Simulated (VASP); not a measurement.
**Si: relaxation of the atoms with PBEsol**

Si:

```
Si
1.0
    -0.02052    2.72338    2.74390
     2.72338   -0.02052    2.74390
     2.70286    2.70286    0.00000
Si
2
Direct
  0.99905 0.99905 0.00095
  0.25095 0.25095 0.24905
```

This cell differs from its parent crystal: strained cell.

| Item | Value |
| --- | --- |
| Program | VASP 6.6.1 |
| Task | relaxation of the atoms |
| Functional | PBEsol |
| Potentials or basis | VASP PAW PBE potentials, release 64 (Si) |
| Cutoff | 450 eV |
| k mesh | 10 × 10 × 10 |
| Occupations | gaussian, width 0.02 eV |
| Spin | no spin polarisation |
| Dipole correction | no |
| Further INCAR settings | ALGO = Normal; EDIFF = 1e-07; IBRION = 2; EDIFFG = -0.002; NSW = 60 |

| Quantity | Value |
| --- | --- |
| Energy gained by relaxing | 0.0 meV/atom |
| Ionic steps | 2 |
| Pressure after relaxing | -1.2 GPa |
| Band gap on the k mesh | 0.38 eV (least direct gap 2.33 eV) |

Stress tensor (GPa, compression positive):
```
-0.99  1.11  0.00
 1.11 -0.99  0.00
 0.00  0.00 -1.72
```

Final structure:
```
CELL_PARAMETERS angstrom
-0.02052 2.72338 2.74390
2.72338 -0.02052 2.74390
2.70286 2.70286 0.00000
ATOMIC_POSITIONS crystal
Si 0.99903 0.99903 0.00097
Si 0.25097 0.25097 0.24903
```

Levels at points of the mesh, in eV from the valence-band top:
| k point | band 2 | band 3 | band 4 | band 5 | band 6 | band 7 |
| --- | --- | --- | --- | --- | --- | --- |
| (0.00, 0.00, 0.00) | -0.14 | -0.13 | 0.00 | 2.33 | 2.40 | 2.50 |
| (0.50, 0.00, 0.00) | -7.04 | -1.30 | -1.17 | 1.39 | 3.17 | 3.29 |
| (0.50, 0.50, 0.00) | -7.87 | -2.98 | -2.78 | 0.46 | 0.68 | 9.80 |
| (0.00, 0.00, 0.50) | -7.01 | -1.33 | -1.31 | 1.24 | 3.15 | 3.16 |
| (0.50, 0.00, 0.50) | -7.85 | -2.94 | -2.94 | 0.51 | 0.51 | 9.81 |

It took 86 s on 1 thread of Oxide Virtual Turin-like Processor, with other jobs on the host, peak memory 0.14 GiB.

Caveat: the cell differs from its parent crystal (strained cell); the PAW data sets were made with another functional, which shifts forces and pressure a little. A k mesh can miss the band edges.
